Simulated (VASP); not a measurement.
# In2WSe3 (R3m) in VASP: single point with PBE

Aim: the single point of In2WSe3 with PBE.

All numbers are computed with VASP 6.6.1; they aren't measurements. Logs are shortened: lines on timing, memory, paths and dates and some standing lists are left out, and cuts for length are marked.

**1. The cell of the first run**

Symmetry: R3m, No. 160, trigonal system. Conventional cell: a = 7.722 Å, b = 7.722 Å, c = 12.956 Å, α = 90.00°, β = 90.00°, γ = 120.00°. In (site symmetry 3m) has 1 W at 3.03 Å and 9 Se at 3.97 to 4.10 Å within 4.2 Å. In (site symmetry 3m) has 1 W at 2.80 Å and 6 Se at 2.84 to 3.37 Å within 3.7 Å. W (site symmetry 3m) has 3 Se at 2.34 Å and 2 In at 2.80 to 3.03 Å within 3.1 Å. Se (site symmetry m) has 1 W at 2.34 Å and 1 In at 2.84 Å within 3.1 Å.

The cell was generated, and may not be a known phase.

**2. Single point, PBE**

Contents of INCAR:

```
SYSTEM = In2WSe3
PREC = Accurate
ENCUT = 500
EDIFF = 1E-6
ISMEAR = 0
SIGMA = 0.15
LREAL = .FALSE.
LASPH = .TRUE.
NELM = 120
ALGO = Normal
ISIF = 2
LWAVE = .FALSE.
LCHARG = .FALSE.
GGA = PE
NBANDS = 38
GGA_COMPAT = .FALSE.
```

Contents of KPOINTS:

```
regular mesh
0
G
  2 2 2
  0 0 0
```

Contents of POSCAR:

```
In2WSe3
1.0
    3.8611961718      2.2292626477      4.3185913138
   -3.8611961718      2.2292626477      4.3185913138
    0.0000000000     -4.4585253000      4.3185913114
In W Se
2 1 3
Direct
    0.2926694179      0.2926694179      0.2926694179
    0.8421932911      0.8421932911      0.8421932911
    0.0584872183      0.0584872183      0.0584872183
    0.8580961594      0.3779403538      0.8580961594
    0.8580961594      0.8580961594      0.3779403538
    0.3779403538      0.8580961594      0.8580961594
```

Potentials or basis: VASP PAW PBE potentials, release 64 (In_d, W_sv, Se).

The run is started by

```bash
> cat potpaw_PBE.64/In_d/POTCAR potpaw_PBE.64/W_sv/POTCAR potpaw_PBE.64/Se/POTCAR > POTCAR
> mpirun -np 1 vasp_std > vasp.out
```

OUTCAR:

```text
SYSTEM = In2WSe3
   PREC = Accurate
   ENCUT = 500
   EDIFF = 1E-6
   ISMEAR = 0
   LREAL = .FALSE.
   LASPH = .TRUE.
   NELM = 120
   ISIF = 2
   GGA = PE

 ion  position               nearest neighbor table
   1  0.293  0.293  0.293-   3 3.03
   2  0.842  0.842  0.842-   3 2.80   4 2.84   6 2.84   5 2.84   6 3.37   4 3.37   5 3.37
   3  0.058  0.058  0.058-   4 2.34   6 2.34   5 2.34   2 2.80   1 3.03
   4  0.858  0.378  0.858-   3 2.34   2 2.84   2 3.37
   5  0.858  0.858  0.378-   3 2.34   2 2.84   2 3.37
   6  0.378  0.858  0.858-   3 2.34   2 2.84   2 3.37

  LATTYP: Found a trigonal (rhomboedric) cell.
 ALAT       =     6.2071473935
 COS(alpha) =     0.2260915061

  Lattice vectors:

 A1 = (   3.8611961718,   2.2292626477,   4.3185913138)
 A2 = (  -3.8611961718,   2.2292626477,   4.3185913138)
 A3 = (   0.0000000000,  -4.4585253000,   4.3185913114)

Analysis of symmetry for initial positions (statically):
=====================================================================
 Subroutine PRICEL returns:
 Original cell was already a primitive cell.

 Routine SETGRP: Setting up the symmetry group for a
 trigonal (rhombohedral) supercell.

 Subroutine GETGRP returns: Found  6 space group operations
 (whereof  6 operations were pure point group operations)
 out of a pool of 12 trial point group operations.

The static configuration has the point symmetry C_3v.

Analysis of symmetry for dynamics (positions and initial velocities):
=====================================================================
 Subroutine PRICEL returns:
 Original cell was already a primitive cell.

 Routine SETGRP: Setting up the symmetry group for a
 trigonal (rhombohedral) supercell.

 Subroutine GETGRP returns: Found  6 space group operations
 (whereof  6 operations were pure point group operations)
 out of a pool of 12 trial point group operations.

The dynamic configuration has the point symmetry C_3v.

 Subroutine INISYM returns: Found  6 space group operations
 (whereof  6 operations are pure point group operations),
 and found     1 'primitive' translations

----------------------------------------------------------------------------------------

                                     Primitive cell

  volume of cell :     223.0368

  direct lattice vectors                    reciprocal lattice vectors
     3.861196172  2.229262648  4.318591314     0.129493550  0.074763136  0.077185663
[... 76 lines left out ...]
   NSW    =      0    number of steps for IOM
   IBRION =     -1    ionic relax: 0-MD 1-quasi-New 2-CG
   NFREE  =      0    steps in history (QN), initial steepest desc. (CG)
   ISIF   =      2    stress and relaxation
   ISYM   =      2    0-nonsym 1-usesym 2-fastsym
   POTIM  = 0.5000    time-step for ionic-motion
   TEBEG  =    0.0;   TEEND  =   0.0 temperature during run
   PSTRESS=    0.0 pullay stress
   NELECT =      58.0000    total number of electrons
   NUPDOWN=      -1.0000    fix difference up-down
   EMIN   =  10.00;   EMAX   =-10.00  energy-range for DOS
   EFERMI =   0.00;   METHOD = LEGACY
   ISMEAR =     0;   SIGMA  =   0.15  broadening in eV -4-tet -1-fermi 0-gaus
   EFERMI_NEDOS =   21; number of points for ismear=-14 and -15
   IALGO  =     38    algorithm
   IMIX   =      4    mixing-type and parameters
     AMIX     =   0.40;   BMIX     =  1.00
     AMIX_MAG =   1.60;   BMIX_MAG =  1.00
  volume/ion in A,a.u.               =      37.17       250.85
  Fermi-wavevector in a.u.,A,eV,Ry     =   1.044942  1.974653 14.856241  1.091903
  Thomas-Fermi vector in A             =   2.179716
   LORBIT       =      0    0 simple, 1 ext, 2 COOP (PROOUT), +10 PAW based schemes
   GGA     = PE    functional components
   LHFCALC =     F    Hartree Fock is set to
   AEXX    =    0.0000 exact exchange contribution
   IVDW    =     0    specifies the selected vdW correction
   LEPSILON=     F    determine dielectric tensor
   LRPA    =     F    only Hartree local field effects (RPA)
 non-spin polarized calculation
 Gauss-broadening in eV      SIGMA  =   0.15
  energy-cutoff  :      500.00
  volume of cell :      223.04
 maximum number of plane-waves:      5680
 NGX is ok and might be reduce to    48

 number of electron      58.0000007 magnetization

 Free energy of the ion-electron system (eV)
  ---------------------------------------------------
  ext. energy  EPLUGINS =         0.00000000
  ---------------------------------------------------
  free energy    TOTEN  =       -28.24730249 eV

  energy without entropy =      -28.20615478  energy(sigma->0) =      -28.22672864

 E-fermi :   2.5566     XC(G=0):  -7.7897

 val. band max:        2.2872745986   @ k =   0.0000   0.0000   0.0000
 cond. band min:       2.6369629657   @ k =   0.5000   0.5000   0.5000
 fundamental gap:      0.3496883671
 Fermi energy:         2.5566038458

 k-point     1 :       0.0000    0.0000    0.0000
  band No.  band energies     occupation
      1     -72.0103      2.00000
      2     -36.3952      2.00000
      3     -36.3952      2.00000
      4     -36.0214      2.00000
      5     -12.4715      2.00000
      6     -12.4715      2.00000
[... 153 lines left out ...]
     37       6.0868      0.00000
     38       6.0937      0.00000

------------------------ aborting loop because EDIFF is reached ----------------------------------------

  FORCE on cell =-STRESS in cart. coord.  units (eV):
  Direction    XX          YY          ZZ          XY          YZ          ZX
  --------------------------------------------------------------------------------------
  -------------------------------------------------------------------------------------
  Total        0.4646988      0.4646988      0.1029691      0.0000000      0.0000000      0.0000000
  in kB        3.3381486      3.3381486      0.7396748      0.0000000      0.0000000      0.0000000
  external PRESSURE =       2.4719907 kB  Pullay stress =       0.0000000 kB

 VOLUME and BASIS-vectors are now :
 -----------------------------------------------------------------------------
  energy-cutoff  :      500.00
  volume of cell :      223.04
      direct lattice vectors                 reciprocal lattice vectors
     3.861196172  2.229262648  4.318591314     0.129493550  0.074763136  0.077185663
    -3.861196172  2.229262648  4.318591314    -0.129493550  0.074763136  0.077185663
     0.000000000 -4.458525300  4.318591311     0.000000000 -0.149526272  0.077185663

 POSITION                                       TOTAL-FORCE (eV/Angst)
 -----------------------------------------------------------------------------------
      0.00000     -0.00000      3.79176         0.000000     -0.000000      0.043676
      0.00000     -0.00000     10.91127         0.000000      0.000000     -0.010987
      0.00000     -0.00000      0.75775         0.000000      0.000000     -0.027339
      1.85398     -1.07039      9.04370        -0.029338      0.016938     -0.001783
      0.00000      2.14079      9.04370         0.000000     -0.033877     -0.001783
     -1.85398     -1.07039      9.04370         0.029338      0.016938     -0.001783
 -----------------------------------------------------------------------------------
    total drift:                               -0.000000      0.000000      0.000092

  FREE ENERGIE OF THE ION-ELECTRON SYSTEM (eV)
  ---------------------------------------------------
  free  energy   TOTEN  =       -28.2473024915 eV

  energy  without entropy=      -28.2061547847  energy(sigma->0) =      -28.22672864
```

OSZICAR:

```text
N       E                     dE             d eps       ncg     rms          rms(c)
DAV:   1     0.544208174440E+03    0.54421E+03   -0.26940E+04   312   0.150E+03
DAV:   2     0.361455182378E+02   -0.50806E+03   -0.49113E+03   326   0.394E+02
DAV:   3    -0.260011845601E+02   -0.62147E+02   -0.59905E+02   376   0.148E+02
DAV:   4    -0.295479713012E+02   -0.35468E+01   -0.34950E+01   370   0.369E+01
DAV:   5    -0.296854203441E+02   -0.13745E+00   -0.13716E+00   376   0.756E+00    0.185E+01
DAV:   6    -0.286574549947E+02    0.10280E+01   -0.60236E+00   398   0.154E+01    0.702E+00
DAV:   7    -0.284091320619E+02    0.24832E+00   -0.31039E+00   394   0.952E+00    0.536E+00
DAV:   8    -0.282422096825E+02    0.16692E+00   -0.60069E-01   334   0.384E+00    0.186E+00
DAV:   9    -0.282472057106E+02   -0.49960E-02   -0.10800E-01   372   0.165E+00    0.817E-01
DAV:  10    -0.282462504014E+02    0.95531E-03   -0.15941E-02   396   0.796E-01    0.443E-01
DAV:  11    -0.282473056971E+02   -0.10553E-02   -0.27291E-03   328   0.275E-01    0.140E-01
DAV:  12    -0.282472062787E+02    0.99418E-04   -0.53300E-04   416   0.123E-01    0.586E-02
DAV:  13    -0.282472782194E+02   -0.71941E-04   -0.10508E-04   328   0.460E-02    0.200E-02
DAV:  14    -0.282472994828E+02   -0.21263E-04   -0.22713E-05   366   0.310E-02    0.871E-03
DAV:  15    -0.282473022084E+02   -0.27255E-05   -0.52131E-06   312   0.118E-02    0.223E-03
DAV:  16    -0.282473024915E+02   -0.28308E-06   -0.60847E-07   236   0.465E-03
   1 F= -.28247302E+02 E0= -.28226729E+02  d E =-.411477E-01
```

It took 30 s on 1 thread of Intel Xeon 8481C, shared host; peak memory 0.33 GiB.

Results:

```yaml
Free_energy: -28.2473 eV
Pressure: 0.2 GPa
Largest_force: 0.044 eV/Å
Band_gap_on_the_k_mesh: zero (filled and empty bands touch)
```

Forces on the atoms (eV/Å):
```
In   0.000  0.000  0.044
In   0.000  0.000 -0.011
W    0.000  0.000 -0.027
Se  -0.029  0.017 -0.002
Se   0.000 -0.034 -0.002
Se   0.029  0.017 -0.002
```

Caveat: the k points lie up to 0.53 Å⁻¹ apart; spin-orbit coupling is left out, which moves the levels of the heavy elements.

The gap in the log of VASP goes by the Fermi energy; the results here count the filled bands.